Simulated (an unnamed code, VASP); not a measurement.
# GeMo3Pt in VASP and in the unnamed code

```
Ge Mo Pt
1.0
     3.89722    2.25006    3.08892
    -3.89722    2.25006    3.08892
     0.00000   -4.50013    3.08892
Ge Mo Pt
2 6 2
Direct
  0.25000 0.25000 0.25000
  0.75000 0.75000 0.75000
  0.91544 0.58456 0.25000
  0.25000 0.91544 0.58456
  0.58456 0.25000 0.91544
  0.08456 0.41544 0.75000
  0.75000 0.08456 0.41544
  0.41544 0.75000 0.08456
  0.00000 0.00000 0.00000
  0.50000 0.50000 0.50000
```

Alike in both runs: functional PBE; k mesh 6 × 6 × 6; occupations gaussian, width 0.1 eV; no spin polarisation.

The unnamed code relaxed the structure, and its values are those at the end. VASP's run is a single point on that final structure, the one shown.

```csv
,VASP,unnamed code
version,VASP 6.6.1,unnamed code
potentials or method,"VASP PAW PBE potentials, release 64 (Ge_d, Mo_sv, Pt)","scalar-relativistic, plane waves, PAW"
plane-wave cutoff (eV),500,420
valence electrons in the cell,132,148
```

```csv
,VASP,unnamed code,unnamed code less VASP
gap on the k mesh at the Fermi level (eV),none,none,-
pressure (GPa),0.3,0.0,-0.25
rms of the force components (eV/Å),0.005,0.000,-0.0050
```

A gap of «none» marks a metal or a gap that the smearing closes. VASP's potentials hold 132 valence electrons a cell and the unnamed code's 148, so a difference there can come from the potentials and not from the codes.

Spin-orbit coupling is off throughout.

Cost of the runs:

- unnamed code: 190 s of wall time on 1 thread of an Intel Xeon at 2.7 GHz, started by `dft run input.yaml --threads 1 --pin off --max-ram 2560MiB --backend cpu --events-out ev --progress --plain --runs-dir out`.

Each time is that of a single run on a host shared with other jobs, which can slow it. The unnamed code's time covers its whole relaxation, of 5 steps. The unnamed code was a development build.
